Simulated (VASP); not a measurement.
# H18SO8 in VASP: notebook

Runs on H18SO8. Level: PBE+D3(BJ). Tasks: single point.

Program: VASP 6.6.1. These are calculated values, not measurements. Logs are shortened: lines on timing, memory, paths and dates and some standing lists are left out, and cuts for length are marked.

### 1 The cell of the first run

The cell holds a disordered packing, 27 atoms: a = 6.192 Å, b = 6.192 Å, c = 6.192 Å, α = 90.00°, β = 90.00°, γ = 90.00°.

### 2 Single point, PBE+D3(BJ)

INCAR

```
SYSTEM = H18SO8
PREC     = Accurate       ! precision mode
ENCUT    = 520            ! plane-wave cutoff, eV
EDIFF    = 1E-6           ! SCF threshold, eV
ISMEAR   = -1             ! smearing method
SIGMA    = 0.02           ! smearing width, eV
LREAL    = .False.        ! projectors in reciprocal space
LASPH    = .True.         ! aspherical terms in the spheres
NELM     = 120            ! most SCF steps
ALGO     = Normal         ! electronic algorithm
ISIF     = 2              ! what is computed and relaxed
LWAVE    = .False.        ! write WAVECAR
LCHARG   = .False.        ! write CHGCAR
GGA      = PE             ! functional
IVDW     = 12             ! dispersion correction
NBANDS   = 55             ! bands
GGA_COMPAT= .False.
```

KPOINTS

```
regular mesh
0
Gamma
  1 1 1
  0 0 0
```

POSCAR

```
H18SO8
1.0
    6.1919210000      0.0000000000      0.0000000000
    0.0000000000      6.1919210000      0.0000000000
    0.0000000000      0.0000000000      6.1919210000
O H S
8 18 1
Direct
    0.6302244489      0.7266565578      0.1837071242
   -0.0537636058      1.0407271023      0.2396671405
    0.3423008788      0.7732172294      0.7716506719
    0.8943428057      0.0109013019      0.7222637369
    0.7415792288      0.4552060661      0.5083236689
    0.3706442637      0.2181713882      0.8490256901
    0.4547861641      0.1025529880      0.3996013515
    0.8877535744      0.5784150024      0.8705375925
    0.4848737573      0.7996226050      0.1528281772
    0.6863459660      0.6563068230      0.0502267390
    0.0435244571      0.9253509533      0.2380036825
   -0.1770209924      0.9586039615      0.1992757983
    0.2163948797      0.7161267077      0.6988138253
    0.4755551629      0.7231358410      0.7102480797
    0.9310034802      0.0653432109      0.5806921632
    0.7800002616      0.1226598337      0.7590051617
    0.7005903338      0.5577106039      0.3986323469
    0.6619593499      0.3151848998      0.4770732702
    0.2328195079      0.2930592945      0.8287088934
    0.3256016994      0.0675719215      0.8645297639
    0.4146370731      0.1173303083      0.5531885823
    0.3711449161      0.2191565429      0.3326431329
    0.8185181949      0.5220350841      0.7268019085
    0.9054863588      0.7322283343      0.8325203115
    0.2685919281      0.5568061996      0.0618709444
    0.0538120561      0.3574012007      0.1935102208
    0.1892627506      0.5092442232      0.2589180321
```

Potentials or basis: VASP PAW PBE potentials, release 64 (O, H, S).

Launch:

```
> cat potpaw_PBE.64/O/POTCAR potpaw_PBE.64/H/POTCAR potpaw_PBE.64/S/POTCAR > POTCAR
> mpirun -np 1 vasp_gam > vasp.out
```

OUTCAR:

```text
SYSTEM = H18SO8
   PREC = Accurate
   ENCUT = 520
   EDIFF = 1E-6
   ISMEAR = -1
   LREAL = .False.
   LASPH = .True.
   NELM = 120
   ISIF = 2
   GGA = PE
   IVDW = 12
 IVDW          = 12

 ion  position               nearest neighbor table
   1  0.630  0.727  0.184-  10 1.00   9 1.03
   2  0.946  0.041  0.240-  11 0.93  12 0.95
   3  0.342  0.773  0.772-  14 0.96  13 0.97
   4  0.894  0.011  0.722-  15 0.97  16 1.02
   5  0.742  0.455  0.508-  17 0.96  18 1.02
   6  0.371  0.218  0.849-  20 0.98  19 0.98
   7  0.455  0.103  0.400-  22 0.98  21 0.99
   8  0.888  0.578  0.871-  24 0.99  23 1.05
   9  0.485  0.800  0.153-   1 1.03
  10  0.686  0.656  0.050-   1 1.00
  11  0.044  0.925  0.238-   2 0.93
  12  0.823  0.959  0.199-   2 0.95
  13  0.216  0.716  0.699-   3 0.97
  14  0.476  0.723  0.710-   3 0.96
[... 10 lines left out ...]
  25  0.269  0.557  0.062-  27 1.35
  26  0.054  0.357  0.194-  27 1.32
  27  0.189  0.509  0.259-  26 1.32  25 1.35

  LATTYP: Found a simple cubic cell.
 ALAT       =     6.1919210000

  Lattice vectors:

 A1 = (   6.1919210000,   0.0000000000,   0.0000000000)
 A2 = (   0.0000000000,   6.1919210000,   0.0000000000)
 A3 = (   0.0000000000,   0.0000000000,   6.1919210000)

Analysis of symmetry for initial positions (statically):
=====================================================================
 Subroutine PRICEL returns:
 Original cell was already a primitive cell.

 Routine SETGRP: Setting up the symmetry group for a
 simple cubic supercell.

 Subroutine GETGRP returns: Found  1 space group operations
 (whereof  1 operations were pure point group operations)
 out of a pool of 48 trial point group operations.

The static configuration has the point symmetry C_1 .

Analysis of symmetry for dynamics (positions and initial velocities):
=====================================================================
 Subroutine PRICEL returns:
 Original cell was already a primitive cell.

 Routine SETGRP: Setting up the symmetry group for a
 simple cubic supercell.

 Subroutine GETGRP returns: Found  1 space group operations
 (whereof  1 operations were pure point group operations)
 out of a pool of 48 trial point group operations.

The dynamic configuration has the point symmetry C_1 .

 Subroutine INISYM returns: Found  1 space group operations
 (whereof  1 operations are pure point group operations),
 and found     1 'primitive' translations

----------------------------------------------------------------------------------------

                                     Primitive cell

  volume of cell :     237.3975

  direct lattice vectors                    reciprocal lattice vectors
     6.191921000  0.000000000  0.000000000     0.161500769  0.000000000  0.000000000
     0.000000000  6.191921000  0.000000000     0.000000000  0.161500769  0.000000000
     0.000000000  0.000000000  6.191921000     0.000000000  0.000000000  0.161500769

  length of vectors
     6.191921000  6.191921000  6.191921000     0.161500769  0.161500769  0.161500769

  position of ions in fractional coordinates (direct lattice)
     0.630224449  0.726656558  0.183707124
     0.946236394  0.040727102  0.239667141
     0.342300879  0.773217229  0.771650672
     0.894342806  0.010901302  0.722263737
     0.741579229  0.455206066  0.508323669
     0.370644264  0.218171388  0.849025690
[... 19 lines left out ...]
     0.053812056  0.357401201  0.193510221
     0.189262751  0.509244223  0.258918032

  ion indices of the primitive-cell ions
   primitive index   ion index
                 1           1
                 2           2
                 3           3
                 4           4
                 5           5
                 6           6
[... 19 lines left out ...]
                26          26
                27          27

----------------------------------------------------------------------------------------

 KPOINTS: regular mesh

Automatic generation of k-mesh.
 Grid dimensions read from file:
 generate k-points for:    1    1    1

 Generating k-lattice:

  Cartesian coordinates                     Fractional coordinates (reciprocal lattice)
     0.161500769  0.000000000  0.000000000     1.000000000  0.000000000  0.000000000
     0.000000000  0.161500769  0.000000000     0.000000000  1.000000000  0.000000000
     0.000000000  0.000000000  0.161500769     0.000000000  0.000000000  1.000000000

  Length of vectors
     0.161500769  0.161500769  0.161500769

  Shift w.r.t. Gamma in fractional coordinates (k-lattice)
     0.000000000  0.000000000  0.000000000

 Subroutine IBZKPT returns following result:
 ===========================================

 Found      1 irreducible k-points:

 Following reciprocal coordinates:
            Coordinates               Weight
  0.000000  0.000000  0.000000      1.000000
   k-points           NKPTS =      1   k-points in BZ     NKDIM =      1   number of bands    NBANDS=     55
   number of dos      NEDOS =    301   number of ions     NIONS =     27
   total plane-waves  NPLWV = 110592
   dimension x,y,z NGX =    48 NGY =   48 NGZ =   48
   dimension x,y,z NGXF=    96 NGYF=   96 NGZF=   96
   ions per type =               8  18   1
   NGX,Y,Z   is equivalent  to a cutoff of  12.89, 12.89, 12.89 a.u.
   NGXF,Y,Z  is equivalent  to a cutoff of  25.77, 25.77, 25.77 a.u.
 SYSTEM =  H18SO8
   PREC   = accura    normal or accurate (medium, high low for compatibility)
   ISTART =      0    job   : 0-new  1-cont  2-samecut
   ICHARG =      2    charge: 1-file 2-atom 10-const
   ISPIN  =      1    spin polarized calculation?
   LNONCOLLINEAR =      F non collinear calculations
   LSORBIT =      F    spin-orbit coupling
   LASPH  =      T    aspherical Exc in radial PAW
   ENCUT  =  520.0 eV  38.22 Ry    6.18 a.u.  11.51 11.51 11.51*2*pi/ulx,y,z
   NELM   =    120;   NELMIN=  2; NELMDL= -5     # of ELM steps
   EDIFF  = 0.1E-05   stopping-criterion for ELM
   LREAL  =      F    real-space projection
   EDIFFG = 0.1E-04   stopping-criterion for IOM
   NSW    =      0    number of steps for IOM
   IBRION =     -1    ionic relax: 0-MD 1-quasi-New 2-CG
   NFREE  =      0    steps in history (QN), initial steepest desc. (CG)
   ISIF   =      2    stress and relaxation
   ISYM   =      2    0-nonsym 1-usesym 2-fastsym
   POTIM  = 0.5000    time-step for ionic-motion
   TEBEG  =    0.0;   TEEND  =   0.0 temperature during run
   PSTRESS=    0.0 pullay stress
   NELECT =      72.0000    total number of electrons
   NUPDOWN=      -1.0000    fix difference up-down
   EMIN   =  10.00;   EMAX   =-10.00  energy-range for DOS
   EFERMI =   0.00;   METHOD = LEGACY
   ISMEAR =    -1;   SIGMA  =   0.02  broadening in eV -4-tet -1-fermi 0-gaus
   EFERMI_NEDOS =   21; number of points for ismear=-14 and -15
   IALGO  =     38    algorithm
   IMIX   =      4    mixing-type and parameters
     AMIX     =   0.40;   BMIX     =  1.00
     AMIX_MAG =   1.60;   BMIX_MAG =  1.00
  volume/ion in A,a.u.               =       8.79        59.33
  Fermi-wavevector in a.u.,A,eV,Ry     =   1.099918  2.078543 16.460591  1.209819
  Thomas-Fermi vector in A             =   2.236320
   LORBIT       =      0    0 simple, 1 ext, 2 COOP (PROOUT), +10 PAW based schemes
   GGA     = PE    functional components
   LHFCALC =     F    Hartree Fock is set to
   AEXX    =    0.0000 exact exchange contribution
   IVDW    =    12    specifies the selected vdW correction
   LEPSILON=     F    determine dielectric tensor
   LRPA    =     F    only Hartree local field effects (RPA)
 non-spin polarized calculation
  energy-cutoff  :      520.00
  volume of cell :      237.40
 maximum number of plane-waves:      3202
 NGX is ok and might be reduce to    48
   NGX = 23   NGY = 23   NGZ = 23

 number of electron      72.0000002 magnetization

 Free energy of the ion-electron system (eV)
  ---------------------------------------------------
  ext. energy  EPLUGINS =         0.00000000
  ---------------------------------------------------
  free energy    TOTEN  =      -126.78271779 eV

  energy without entropy =     -126.78271779  energy(sigma->0) =     -126.78271779

 E-fermi :  -1.3796     XC(G=0):  -7.6856

 val. band max:       -1.8871734722   @ k =   0.0000   0.0000   0.0000
 cond. band min:       2.0487142268   @ k =   0.0000   0.0000   0.0000
 fundamental gap:      3.9358876990
 Fermi energy:        -1.3795690561

 k-point     1 :       0.0000    0.0000    0.0000
  band No.  band energies     occupation
      1     -21.7909      2.00000
      2     -21.4836      2.00000
      3     -21.2010      2.00000
      4     -21.1684      2.00000
      5     -21.1278      2.00000
      6     -20.7592      2.00000
[... 40 lines left out ...]
     47       7.4859      0.00000
     48       7.6856      0.00000
 [bands above 48 left out]

------------------------ aborting loop because EDIFF is reached ----------------------------------------

 Edisp (eV)   -1.27508

 E8    (eV) :    -0.2856

  FORCE on cell =-STRESS in cart. coord.  units (eV):
  Direction    XX          YY          ZZ          XY          YZ          ZX
  --------------------------------------------------------------------------------------
  -------------------------------------------------------------------------------------
  Total       1.73283     1.75233     4.40547     1.19777    -0.48456     0.47527
  in kB      11.69476    11.82631    29.73217     8.08364    -3.27023     3.20754
  external pressure =       17.75 kB  Pullay stress =        0.00 kB

 VOLUME and BASIS-vectors are now :
 -----------------------------------------------------------------------------
  energy-cutoff  :      520.00
  volume of cell :      237.40
      direct lattice vectors                 reciprocal lattice vectors
     6.191921000  0.000000000  0.000000000     0.161500769  0.000000000  0.000000000
     0.000000000  6.191921000  0.000000000     0.000000000  0.161500769  0.000000000
     0.000000000  0.000000000  6.191921000     0.000000000  0.000000000  0.161500769

 POSITION                                       TOTAL-FORCE (eV/Angst)
 -----------------------------------------------------------------------------------
      3.90230      4.49940      1.13750        -1.649043      1.123944     -0.317714
      5.85902      0.25218      1.48400         0.002978      1.928739      0.450457
      2.11950      4.78770      4.77800        -0.269179      0.671723      0.939699
      5.53770      0.06750      4.47220        -1.560265      1.649452      0.506110
      4.59180      2.81860      3.14750        -0.334266     -2.032340      0.703438
      2.29500      1.35090      5.25710        -0.342267      0.118965     -0.192947
[... 19 lines left out ...]
      0.33320      2.21300      1.19820        -0.563187     -0.276571     -0.326118
      1.17190      3.15320      1.60320         0.434627      0.604137      0.571941
 -----------------------------------------------------------------------------------
    total drift:                               -0.000615      0.001351      0.000078

  FREE ENERGIE OF THE ION-ELECTRON SYSTEM (eV)
  ---------------------------------------------------
  free  energy   TOTEN  =      -128.0577958442 eV

  energy  without entropy=     -128.0577958442  energy(sigma->0) =     -128.05779584
```

Run time: 15 s. Hardware: 1 thread of Intel Xeon 6975P-C (Granite Rapids), shared host; peak memory 0.31 GiB.

Results:

```
Free energy                : -128.0578 eV
Pressure                   : 1.8 GPa
Largest force              : 2.543 eV/Å
Dispersion energy per atom : -0.047 eV
```

Forces on the atoms (eV/Å):
```
O   -1.649  1.124 -0.318
O    0.003  1.929  0.450
O   -0.269  0.672  0.940
O   -1.560  1.649  0.506
O   -0.334 -2.032  0.703
O   -0.342  0.119 -0.193
O    0.375 -0.151  0.565
O   -0.461  0.119 -0.989
H    2.055 -0.934  0.405
H    0.099 -0.124 -0.082
H    2.063 -1.481  0.139
H   -1.989 -0.514 -0.207
H    0.203 -0.290 -0.362
H    0.162 -0.450 -0.664
H    0.357 -0.335 -0.938
H    1.079 -1.430  0.190
H   -0.428  0.791 -1.041
H    0.301  1.011 -0.128
H    0.216 -0.038  0.111
H    0.026 -0.167 -0.001
H   -0.014 -0.152 -0.143
H   -0.160  0.360 -0.282
H    0.446  0.220  0.886
H    0.037 -0.058  0.144
H   -0.089 -0.164  0.061
H   -0.563 -0.277 -0.326
S    0.435  0.604  0.572
```

Stress tensor (GPa, compression positive):
```
 1.17  0.81  0.32
 0.81  1.18 -0.33
 0.32 -0.33  2.97
```

Levels at points of the mesh, in eV from the Fermi level:
```
           k point  band 32  band 33  band 34  band 35  band 36  band 37  band 38  band 39  band 40  band 41
(0.00, 0.00, 0.00)    -1.73    -1.54    -1.39    -1.32    -0.51     3.43     5.29     6.54     6.78     7.24
```

Caveat: the k points lie up to 1.01 Å⁻¹ apart; the atoms stand as in a frame of molecular dynamics.

### 3 Single point, PBE+D3(BJ)

This run uses another cell than the first one, of 11.11 Å³/atom.

INCAR

```
PREC     = Accurate       # precision mode
ENCUT    = 520            # plane-wave cutoff, eV
EDIFF    = 1E-6           # SCF threshold, eV
ISMEAR   = -1             # smearing method
SIGMA    = 0.02           # smearing width, eV
LREAL    = False          # projectors in reciprocal space
LASPH    = True           # aspherical terms in the spheres
NELM     = 120            # most SCF steps
ALGO     = Normal         # electronic algorithm
ISIF     = 2              # what is computed and relaxed
LWAVE    = False          # write WAVECAR
LCHARG   = False          # write CHGCAR
GGA      = PE             # functional
IVDW     = 12             # dispersion correction
NBANDS   = 55             # bands
GGA_COMPAT= False
```

KPOINTS

```
Automatic mesh
0
Gamma
  1 1 1
```

POSCAR

```
H18SO8
1.0
    6.6943300000      0.0000000000      0.0000000000
    0.0000000000      6.6943300000      0.0000000000
    0.0000000000      0.0000000000      6.6943300000
O H S
8 18 1
Direct
    0.6168653174      0.7238663167      0.1877260308
    0.0490564403      1.0125882650      0.1597620673
    0.3530151636      0.7727136248      0.6876266930
    0.9207642886      0.0046307846      0.7864267223
    0.6848930363      0.5118510740      0.5211873332
    0.4967338031      0.1418962017      0.7286166054
    0.4418216610      0.1092865156      0.3137132469
    0.8291643824      0.6091124877      0.8823437148
    0.5412640249      0.8401438232      0.1591944227
    0.6749741946      0.6814274169      0.0541054893
    0.1897277248      1.0071508276      0.2130907798
   -0.0174177251      0.8943090645      0.2179008205
    0.2464324286      0.7767020747      0.5959969108
    0.4711748599      0.7237019986      0.6233782918
    0.8122694878      0.0870736877      0.7355478442
    0.9583333956      0.0542548694      0.9213468712
    0.6693126870      0.5993729021      0.4013247031
    0.6313701296      0.3820696022      0.4850672136
    0.3851169572      0.2245781131      0.7738489139
    0.4447644499      0.0089926849      0.7510833795
    0.4279143693      0.1170244072      0.4596725886
    0.3620676005      0.2305383810      0.2760694498
    0.7822739542      0.5463877640      0.7602702586
    0.8643583450      0.7512178216      0.8500327889
    0.3423494211      0.5844050114      0.1788528501
    0.0625902816      0.4996317779      0.1501419858
    0.1965245215      0.4831850237      0.2917543653
```

Potentials or basis: VASP PAW PBE potentials, release 64 (O, H, S).

Launch:

```
> cat potpaw_PBE.64/O/POTCAR potpaw_PBE.64/H/POTCAR potpaw_PBE.64/S/POTCAR > POTCAR
> mpirun -np 1 vasp_gam > vasp.out
```

Wall time 20 s (1 thread of Intel Xeon 6975P-C (Granite Rapids), shared host); peak memory 0.33 GiB.

The run converged. Its results:

| Item | Value |
| --- | --- |
| Free energy | -128.6007 eV |
| Pressure | 1.0 GPa |
| Largest force | 2.166 eV/Å |
| Dispersion energy per atom | -0.037 eV |

Forces on the atoms (eV/Å):
```
O    0.582 -1.026 -0.378
O    0.572 -0.755  0.793
O    0.648  0.477  2.011
O    0.111 -0.064 -0.058
O   -0.139  0.296 -0.125
O   -0.069  1.420 -0.003
O   -0.469  0.263 -0.226
O    0.346  0.786  1.086
H   -0.663  1.483  0.217
H    0.228 -0.390  0.323
H   -0.836  0.155 -0.295
H    0.199  0.596 -0.328
H   -1.173 -0.110 -1.176
H    0.516 -0.762 -0.614
H   -0.094  0.026  0.230
H   -0.029 -0.230 -0.254
H    0.107 -0.250 -0.044
H   -0.030 -0.173 -0.083
H    0.369  0.180  0.017
H   -0.383 -1.313 -0.050
H    0.370 -0.349  0.244
H    0.293 -0.323 -0.179
H   -0.194  0.051 -0.686
H    0.056 -0.429 -0.387
H   -0.588 -0.476  0.665
H   -0.873 -0.032 -0.935
S    1.143  0.950  0.236
```

Stress tensor (GPa, compression positive):
```
 0.26 -0.51  0.95
-0.51  1.29  0.45
 0.95  0.45  1.40
```

Levels at points of the mesh, in eV from the Fermi level:
```csv
k point,band 33,band 34,band 35,band 36,band 37,band 38,band 39,band 40
"(0.00, 0.00, 0.00)",-1.35,-1.15,-0.98,-0.56,3.79,5.57,6.31,6.65
```

Caveat: the k points lie up to 0.94 Å⁻¹ apart.

(Part 1 of 2 ends here.)
